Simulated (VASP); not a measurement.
**Ga2PN: single point with PBE**

Ga2PN:

```
Ga P N
1.0
     3.63153    0.00000    0.00000
     0.00000    3.63153    0.00000
     0.00000    0.00000    9.61048
Ga P N
4 2 2
Direct
  0.50000 0.50000 0.29706
  0.50000 0.50000 0.70294
  0.00000 0.00000 0.50000
  0.00000 0.00000 0.00000
  0.50000 0.00000 0.85184
  0.00000 0.50000 0.14816
  0.50000 0.00000 0.40209
  0.00000 0.50000 0.59791
```

```
Program                : VASP 6.6.1
Task                   : single point
Functional             : PBE
Potentials or basis    : VASP PAW PBE potentials, release 64 (Ga_d, P, N)
Cutoff                 : 600 eV
k mesh                 : 3 × 3 × 2
Occupations            : gaussian, width 0.15 eV
Spin                   : no spin polarisation
Dipole correction      : no
Further INCAR settings : ALGO = Normal; EDIFF = 1e-06; NBANDS = 46
```

```yaml
Pressure: 0.3 GPa
Largest_force: 0.067 eV/Å
Band_gap_on_the_k_mesh: 0.65 eV
```

Forces on the atoms (eV/Å):
```
Ga   0.000  0.000  0.036
Ga   0.000  0.000 -0.036
Ga   0.000  0.000  0.000
Ga   0.000  0.000  0.000
P    0.000  0.000 -0.014
P    0.000  0.000  0.014
N    0.000  0.000  0.067
N    0.000  0.000 -0.067
```

Stress tensor (GPa, compression positive):
```
0.14 0.00 0.00
0.00 0.14 0.00
0.00 0.00 0.62
```

Levels at points of the mesh, in eV from the valence-band top:
| k point | band 33 | band 34 | band 35 | band 36 | band 37 | band 38 | band 39 | band 40 |
| --- | --- | --- | --- | --- | --- | --- | --- | --- |
| (0.00, 0.00, 0.00) | -1.46 | -0.45 | 0.00 | 0.00 | 0.64 | 2.00 | 2.39 | 3.11 |
| (0.00, 0.00, 0.50) | -1.21 | -1.21 | -0.14 | -0.14 | 1.92 | 2.03 | 2.39 | 2.93 |

It took 72 s on 1 thread of Intel Xeon 8481C (shared host), peak memory 0.27 GiB.

Caveat: the k points lie up to 0.58 Å⁻¹ apart; semilocal functionals underestimate gaps, and a narrow one can read as zero.
